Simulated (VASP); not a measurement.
# VCr2Si2 (Cmcm) in VASP: single point with PBE+U

Aim: the single point of VCr2Si2 with PBE+U.

Everything below comes from runs of VASP 6.6.1. Logs are shortened: lines on timing, memory, paths and dates and some standing lists are left out, and cuts for length are marked.

## (1) The cell of the first run

Symmetry: Cmcm, No. 63, orthorhombic system. The conventional cell has a = 3.158 Å, b = 10.272 Å, c = 7.744 Å, α = 90.00°, β = 90.00°, γ = 90.00°. Within 3.3 Å of Cr (site symmetry m) lie 5 Si at 2.21 to 2.69 Å and 6 Cr at 2.80 to 3.16 Å and 5 V at 2.97 to 3.21 Å. Within 3.3 Å of V (site symmetry m2m) lie 4 Si at 2.16 to 2.21 Å and 10 Cr at 2.97 to 3.21 Å and 2 V at 3.16 Å. Si (site symmetry m2m) has 2 V at 2.21 Å and 6 Cr at 2.41 to 2.69 Å within 2.9 Å. Within 2.9 Å of Si (site symmetry 2/m) lie 2 V at 2.16 Å and 4 Cr at 2.21 Å.

## (2) Single point, PBE+U

Input file INCAR:

```
SYSTEM = VCr2Si2
ALGO = Normal
EDIFF = 1E-6
ENCUT = 600
GGA = PE
GGA_COMPAT = .FALSE.
ISIF = 2
ISMEAR = 0
LASPH = .TRUE.
LCHARG = .TRUE.
LDAU = .TRUE.
LDAUJ = 0 0 0
LDAUL = -1 2 -1
LDAUPRINT = 1
LDAUTYPE = 2
LDAUU = 0 4 0
LELF = .TRUE.
LMAXMIX = 4
LREAL = .FALSE.
LVHAR = .TRUE.
LWAVE = .FALSE.
NBANDS = 60
NELM = 200
PREC = Accurate
SIGMA = 0.1595
```

Input file KPOINTS:

```
k-points
0
G
  6 6 3
  0 0 0
```

Input file POSCAR:

```
VCr2Si2
1.0
    3.1577990000      0.0000000000      0.0000000000
    1.5789000000     -5.1361260000      0.0000000000
    0.0000000000      0.0000000000     -7.7440210000
Cr V Si
4 2 4
Direct
    0.1420000000      0.7160000000      0.9310000000
    0.8580000000      0.2840000000      0.4310000000
    0.8580000000      0.2840000000      0.0690000000
    0.1420000000      0.7160000000      0.5690000000
    0.4060000000      0.1880000000      0.7500000000
    0.5940000000      0.8120000000      0.2500000000
    0.7550000000      0.4900000000      0.7500000000
    0.2450000000      0.5100000000      0.2500000000
    0.5000000000      0.0000000000      0.0000000000
    0.5000000000      0.0000000000      0.5000000000
```

Potentials or basis: VASP PAW PBE potentials, release 64 (Cr_sv, V_sv, Si).

Launch:

```bash
$ cat potpaw_PBE.64/Cr_sv/POTCAR potpaw_PBE.64/V_sv/POTCAR potpaw_PBE.64/Si/POTCAR > POTCAR
$ mpirun -np 1 vasp_std > vasp.out
```

OUTCAR:

```text
SYSTEM = VCr2Si2
   EDIFF = 1E-6
   ENCUT = 600
   GGA = PE
   ISIF = 2
   ISMEAR = 0
   LASPH = .TRUE.
   LREAL = .FALSE.
   NELM = 200
   PREC = Accurate

 ion  position               nearest neighbor table
   1  0.142  0.716  0.931-   9 2.21   9 2.21   7 2.41   7 2.41   8 2.69
   2  0.858  0.284  0.431-  10 2.21  10 2.21   8 2.41   8 2.41   7 2.69
   3  0.858  0.284  0.069-   9 2.21   9 2.21   8 2.41   8 2.41   7 2.69
   4  0.142  0.716  0.569-  10 2.21  10 2.21   7 2.41   7 2.41   8 2.69
   5  0.406  0.188  0.750-   9 2.16  10 2.16   7 2.21   7 2.21
   6  0.594  0.812  0.250-   9 2.16  10 2.16   8 2.21   8 2.21
   7  0.755  0.490  0.750-   5 2.21   5 2.21   1 2.41   4 2.41   4 2.41   1 2.41   2 2.69   3 2.69

   8  0.245  0.510  0.250-   6 2.21   6 2.21   2 2.41   3 2.41   2 2.41   3 2.41   1 2.69   4 2.69

   9  0.500  0.000  0.000-   5 2.16   6 2.16   1 2.21   3 2.21   3 2.21   1 2.21
  10  0.500  0.000  0.500-   5 2.16   6 2.16   4 2.21   2 2.21   4 2.21   2 2.21

  LATTYP: Found a base centered orthorhombic cell.
 ALAT       =     3.1577990000
 B/A-ratio  =     3.2529784195
 C/A-ratio  =     2.4523476637

  Lattice vectors:

 A1 = (   1.5788990000,   5.1361260000,   0.0000000000)
 A2 = (   1.5789000000,  -5.1361260000,   0.0000000000)
 A3 = (   0.0000000000,   0.0000000000,  -7.7440210000)

Analysis of symmetry for initial positions (statically):
=====================================================================
 Subroutine PRICEL returns:
 Original cell was already a primitive cell.

 Routine SETGRP: Setting up the symmetry group for a
 base centered orthorhombic supercell.

 Subroutine GETGRP returns: Found  8 space group operations
 (whereof  4 operations were pure point group operations)
 out of a pool of  8 trial point group operations.

The static configuration has the point symmetry C_2h.
 The point group associated with its full space group is D_2h.

Analysis of symmetry for dynamics (positions and initial velocities):
=====================================================================
 Subroutine PRICEL returns:
 Original cell was already a primitive cell.

 Routine SETGRP: Setting up the symmetry group for a
 base centered orthorhombic supercell.

 Subroutine GETGRP returns: Found  8 space group operations
 (whereof  4 operations were pure point group operations)
 out of a pool of  8 trial point group operations.

The dynamic configuration has the point symmetry C_2h.
 The point group associated with its full space group is D_2h.

 Subroutine INISYM returns: Found  8 space group operations
 (whereof  4 operations are pure point group operations),
 and found     1 'primitive' translations

----------------------------------------------------------------------------------------

                                     Primitive cell

  volume of cell :     125.5991

  direct lattice vectors                    reciprocal lattice vectors
     3.157799000  0.000000000  0.000000000     0.316676267  0.097349668  0.000000000
     1.578900000 -5.136126000  0.000000000     0.000000000 -0.194699273  0.000000000
     0.000000000  0.000000000 -7.744021000     0.000000000  0.000000000 -0.129131881

  length of vectors
     3.157799000  5.373333742  7.744021000     0.331301699  0.194699273  0.129131881

  position of ions in fractional coordinates (direct lattice)
     0.142000000  0.716000000  0.931000000
[... 145 lines left out ...]
  0.0000 -0.0000  0.4329 -0.0000 -0.0521
 -0.0000 -0.0000 -0.0000  0.2259 -0.0000
 -0.0000  0.0000 -0.0521 -0.0000  0.1865

spin component  2

  0.4871  0.0000  0.0000 -0.0000 -0.0000
  0.0000  0.3423 -0.0000 -0.0000  0.0000
  0.0000 -0.0000  0.4329 -0.0000 -0.0521
 -0.0000 -0.0000 -0.0000  0.2259 -0.0000
 -0.0000  0.0000 -0.0521 -0.0000  0.1865

 occupancies and eigenvectors

  o =  0.1759  v = -0.0000  0.0000 -0.1986 -0.0000 -0.9801  0.0000  0.0000  0.0000  0.0000  0.0000      0.0000  0.0000  0.0000  0.0000  0.0000  0.0000  0.0000  0.0000  0.0000  0.0000
  o =  0.1759  v =  0.0000  0.0000  0.0000  0.0000  0.0000 -0.0000  0.0000 -0.1986 -0.0000 -0.9801      0.0000  0.0000  0.0000  0.0000  0.0000  0.0000  0.0000  0.0000  0.0000  0.0000
  o =  0.2259  v =  0.0000  0.0000 -0.0000  1.0000  0.0000  0.0000  0.0000  0.0000  0.0000  0.0000      0.0000  0.0000  0.0000  0.0000  0.0000  0.0000  0.0000  0.0000  0.0000  0.0000
  o =  0.2259  v =  0.0000  0.0000  0.0000  0.0000  0.0000  0.0000  0.0000 -0.0000  1.0000  0.0000      0.0000  0.0000  0.0000  0.0000  0.0000  0.0000  0.0000  0.0000  0.0000  0.0000
  o =  0.3423  v =  0.0000  0.0000  0.0000  0.0000  0.0000 -0.0000  1.0000  0.0000 -0.0000  0.0000      0.0000  0.0000  0.0000  0.0000  0.0000  0.0000  0.0000  0.0000  0.0000  0.0000
  o =  0.3423  v = -0.0000  1.0000  0.0000 -0.0000  0.0000  0.0000  0.0000  0.0000  0.0000  0.0000      0.0000  0.0000  0.0000  0.0000  0.0000  0.0000  0.0000  0.0000  0.0000  0.0000
  o =  0.4434  v =  0.0000  0.0000  0.0000  0.0000  0.0000 -0.0000  0.0000  0.9801 -0.0000 -0.1986      0.0000  0.0000  0.0000  0.0000  0.0000  0.0000  0.0000  0.0000  0.0000  0.0000
  o =  0.4434  v = -0.0000  0.0000  0.9801 -0.0000 -0.1986  0.0000  0.0000  0.0000  0.0000  0.0000      0.0000  0.0000  0.0000  0.0000  0.0000  0.0000  0.0000  0.0000  0.0000  0.0000
  o =  0.4871  v = -1.0000 -0.0000 -0.0000  0.0000  0.0000  0.0000  0.0000  0.0000  0.0000  0.0000      0.0000  0.0000  0.0000  0.0000  0.0000  0.0000  0.0000  0.0000  0.0000  0.0000
  o =  0.4871  v =  0.0000  0.0000  0.0000  0.0000  0.0000 -1.0000 -0.0000 -0.0000  0.0000  0.0000      0.0000  0.0000  0.0000  0.0000  0.0000  0.0000  0.0000  0.0000  0.0000  0.0000

atom =   6  type =  2  l = 2

 onsite density matrix

spin component  1

  0.4871  0.0000  0.0000 -0.0000 -0.0000
  0.0000  0.3423 -0.0000 -0.0000  0.0000
  0.0000 -0.0000  0.4329 -0.0000 -0.0521
 -0.0000 -0.0000 -0.0000  0.2259 -0.0000
 -0.0000  0.0000 -0.0521 -0.0000  0.1865

spin component  2

  0.4871  0.0000  0.0000 -0.0000 -0.0000
  0.0000  0.3423 -0.0000 -0.0000  0.0000
  0.0000 -0.0000  0.4329 -0.0000 -0.0521
 -0.0000 -0.0000 -0.0000  0.2259 -0.0000
 -0.0000  0.0000 -0.0521 -0.0000  0.1865

 occupancies and eigenvectors

  o =  0.1759  v =  0.0000 -0.0000  0.1986  0.0000  0.9801  0.0000  0.0000  0.0000  0.0000  0.0000      0.0000  0.0000  0.0000  0.0000  0.0000  0.0000  0.0000  0.0000  0.0000  0.0000
  o =  0.1759  v =  0.0000  0.0000  0.0000  0.0000  0.0000  0.0000 -0.0000  0.1986  0.0000  0.9801      0.0000  0.0000  0.0000  0.0000  0.0000  0.0000  0.0000  0.0000  0.0000  0.0000
  o =  0.2259  v = -0.0000 -0.0000  0.0000 -1.0000  0.0000  0.0000  0.0000  0.0000  0.0000  0.0000      0.0000  0.0000  0.0000  0.0000  0.0000  0.0000  0.0000  0.0000  0.0000  0.0000
  o =  0.2259  v =  0.0000  0.0000  0.0000  0.0000  0.0000 -0.0000 -0.0000  0.0000 -1.0000  0.0000      0.0000  0.0000  0.0000  0.0000  0.0000  0.0000  0.0000  0.0000  0.0000  0.0000
  o =  0.3423  v = -0.0000  1.0000  0.0000 -0.0000  0.0000  0.0000  0.0000  0.0000  0.0000  0.0000      0.0000  0.0000  0.0000  0.0000  0.0000  0.0000  0.0000  0.0000  0.0000  0.0000
  o =  0.3423  v =  0.0000  0.0000  0.0000  0.0000  0.0000 -0.0000  1.0000  0.0000 -0.0000  0.0000      0.0000  0.0000  0.0000  0.0000  0.0000  0.0000  0.0000  0.0000  0.0000  0.0000
  o =  0.4434  v =  0.0000  0.0000  0.0000  0.0000  0.0000  0.0000  0.0000 -0.9801  0.0000  0.1986      0.0000  0.0000  0.0000  0.0000  0.0000  0.0000  0.0000  0.0000  0.0000  0.0000
  o =  0.4434  v =  0.0000  0.0000 -0.9801  0.0000  0.1986  0.0000  0.0000  0.0000  0.0000  0.0000      0.0000  0.0000  0.0000  0.0000  0.0000  0.0000  0.0000  0.0000  0.0000  0.0000
  o =  0.4871  v = -1.0000 -0.0000 -0.0000  0.0000  0.0000  0.0000  0.0000  0.0000  0.0000  0.0000      0.0000  0.0000  0.0000  0.0000  0.0000  0.0000  0.0000  0.0000  0.0000  0.0000
  o =  0.4871  v =  0.0000  0.0000  0.0000  0.0000  0.0000 -1.0000 -0.0000 -0.0000  0.0000  0.0000      0.0000  0.0000  0.0000  0.0000  0.0000  0.0000  0.0000  0.0000  0.0000  0.0000

 number of electron      97.9999994 magnetization

 Free energy of the ion-electron system (eV)
  ---------------------------------------------------
  ext. energy  EPLUGINS =         0.00000000
  ---------------------------------------------------
  free energy    TOTEN  =       -65.92769579 eV

  energy without entropy =      -65.77385444  energy(sigma->0) =      -65.85077511

 E-fermi :  11.6972     XC(G=0): -12.5360

 val. band max:       11.6874348230   @ k =   0.5000   0.0000   0.3333
 cond. band min:      11.7056847691   @ k =  -0.1667   0.1667   0.3333
 fundamental gap:      0.0182499462
 Fermi energy:        11.6971837260

 k-point     1 :       0.0000    0.0000    0.0000
  band No.  band energies     occupation
      1     -59.8786      2.00000
      2     -59.8686      2.00000
      3     -59.8641      2.00000
      4     -59.8542      2.00000
      5     -52.6420      2.00000
      6     -52.6414      2.00000
[... 1501 lines left out ...]
     59      13.5046      0.00000
     60      13.5251      0.00000

 [... further k-points ...]

------------------------ aborting loop because EDIFF is reached ----------------------------------------

  FORCE on cell =-STRESS in cart. coord.  units (eV):
  Direction    XX          YY          ZZ          XY          YZ          ZX
  --------------------------------------------------------------------------------------
  -------------------------------------------------------------------------------------
  Total       18.3186892     14.3463559     17.5289842     -0.0000014     -0.0000000      0.0000000
  in kB      233.6782564    183.0060759    223.6045610     -0.0000178     -0.0000000      0.0000000
  external PRESSURE =     213.4296311 kB  Pullay stress =       0.0000000 kB

 VOLUME and BASIS-vectors are now :
 -----------------------------------------------------------------------------
  energy-cutoff  :      600.00
  volume of cell :      125.60
      direct lattice vectors                 reciprocal lattice vectors
     3.157799000  0.000000000  0.000000000     0.316676267  0.097349668  0.000000000
     1.578900000 -5.136126000  0.000000000     0.000000000 -0.194699273  0.000000000
     0.000000000  0.000000000 -7.744021000     0.000000000  0.000000000 -0.129131881

 POSITION                                       TOTAL-FORCE (eV/Angst)
 -----------------------------------------------------------------------------------
      1.57890     -3.67747     -7.20968        -0.000000      1.089537     -0.023393
      3.15780     -1.45866     -3.33767         0.000000     -1.089537     -0.023393
      3.15780     -1.45866     -0.53434         0.000000     -1.089537      0.023393
      1.57890     -3.67747     -4.40635        -0.000000      1.089537      0.023393
      1.57890     -0.96559     -5.80802        -0.000000      1.304438     -0.000000
      3.15780     -4.17053     -1.93601         0.000000     -1.304438      0.000000
      3.15780     -2.51670     -5.80802         0.000000     -2.709950     -0.000000
      1.57890     -2.61942     -1.93601        -0.000000      2.709950      0.000000
      1.57890      0.00000      0.00000        -0.000000      0.000000     -0.000000
      1.57890      0.00000     -3.87201         0.000000      0.000000     -0.000000
 -----------------------------------------------------------------------------------
    total drift:                               -0.000000     -0.000000      0.000000

  FREE ENERGIE OF THE ION-ELECTRON SYSTEM (eV)
  ---------------------------------------------------
  free  energy   TOTEN  =       -65.9276957880 eV

  energy  without entropy=      -65.7738544397  energy(sigma->0) =      -65.85077511
```

Run time: 4.2 min. Hardware: 1 thread of Intel Xeon 6975P-C (Granite Rapids), shared host; peak memory 0.38 GiB.

Results:

| Item | Value |
| --- | --- |
| Free energy | -65.9277 eV |
| Pressure | 21.3 GPa |
| Largest force | 2.710 eV/Å |
| Band gap on the k mesh | zero (bands 49 and 50 overlap by 0.72 eV) |

Forces in eV/Å, atoms in the order of the input:
```
Cr   0.000  1.090 -0.023
Cr   0.000 -1.090 -0.023
Cr   0.000 -1.090  0.023
Cr   0.000  1.090  0.023
V    0.000  1.304  0.000
V    0.000 -1.304  0.000
Si   0.000 -2.710  0.000
Si   0.000  2.710  0.000
Si   0.000  0.000  0.000
Si   0.000  0.000  0.000
```

Levels at points of the mesh, in eV from the Fermi level:
```
           k point  band 46  band 47  band 48  band 49  band 50  band 51  band 52  band 53
(0.00, 0.00, 0.00)    -0.87    -0.73    -0.38    -0.35    -0.34    -0.16    -0.01     0.46
(0.50, 0.00, 0.00)    -0.96    -0.38    -0.15     0.25     0.32     0.70     0.78     0.83
(0.00, 0.50, 0.00)    -0.80    -0.71    -0.36    -0.18    -0.08    -0.02     0.27     0.31
```

Eigenvalues of the final occupation matrices:
| site | spin | trace | eigenvalues |
| --- | --- | --- | --- |
| site 5 d | 1 | 1.67 | 0.18 0.23 0.34 0.44 0.49 |
| site 5 d | 2 | 1.67 | 0.18 0.23 0.34 0.44 0.49 |
| site 6 d | 1 | 1.67 | 0.18 0.23 0.34 0.44 0.49 |
| site 6 d | 2 | 1.67 | 0.18 0.23 0.34 0.44 0.49 |

Caveat: the cell stands under pressure; the run has no spin polarisation; U without spin polarisation on a metal has little footing; the U is typed as a test and isn't derived for this compound; forces of over 1 eV/Å act on the atoms, so gaps and moduli don't describe the material at rest. Spin polarisation is off, so any magnetic state and its effect on volume and gap are missing.
